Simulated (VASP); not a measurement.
## ZrIn2Se2S2 (an interface model): single point with PBE+D3(BJ)

System: ZrIn2Se2S2 (an interface model).

```xyz
7
Lattice="3.8141 0.0000 0.0000 -1.9071 3.3031 0.0000 0.0000 0.0000 26.5600" Properties=species:S:1:pos:R:3 pbc="T T T"
Se    0.0000    2.2021    7.6368
Se    1.9071    1.1010   10.7664
Zr    0.0000    0.0000    9.2028
S     0.0000    0.0000   13.7457
S     0.0000    0.0000   18.9933
In    0.0000    2.2021   14.9706
In    0.0000    2.2021   17.7644
```

```yaml
Program: VASP 6.6.1
Task: single point
Functional: PBE
Dispersion: D3(BJ)
Potentials_or_basis: VASP PAW PBE potentials, release 64 (Se, Zr_sv, S, In_d)
Cutoff: 400 eV
k_mesh: 12 × 12 × 1
Occupations: gaussian, width 0.04 eV
Spin: no spin polarisation
Dipole_correction: yes
Further_INCAR_settings: ALGO = Normal; EDIFF = 1e-06; NBANDS = 40; NELMDL = -8
```

```json
{"Largest force": "0.018 eV/Å", "Band gap on the k mesh": "0.57 eV (least direct gap 1.15 eV)", "Dispersion energy per atom": "-0.281 eV"}
```

Forces on the atoms (eV/Å):
```
Se   0.000  0.000 -0.017
Se   0.000  0.000  0.018
Zr   0.000  0.000 -0.002
S    0.000  0.000 -0.001
S    0.000  0.000  0.001
In   0.000  0.000  0.002
In   0.000  0.000 -0.001
```

Levels at points of the mesh, in eV from the valence-band top:
| k point | band 28 | band 29 | band 30 | band 31 | band 32 | band 33 | band 34 | band 35 |
| --- | --- | --- | --- | --- | --- | --- | --- | --- |
| (0.00, 0.00, 0.00) | -1.19 | -0.45 | 0.00 | 0.00 | 1.15 | 1.15 | 1.43 | 1.90 |
| (0.50, 0.00, 0.00) | -2.13 | -1.62 | -1.30 | -1.04 | 0.57 | 1.78 | 2.21 | 2.59 |

Wall time 8.2 min on 1 thread of Intel Xeon 8481C, on a shared host, peak memory 0.47 GiB.

Caveat: spin-orbit coupling is left out, which moves the levels of the heavy elements.
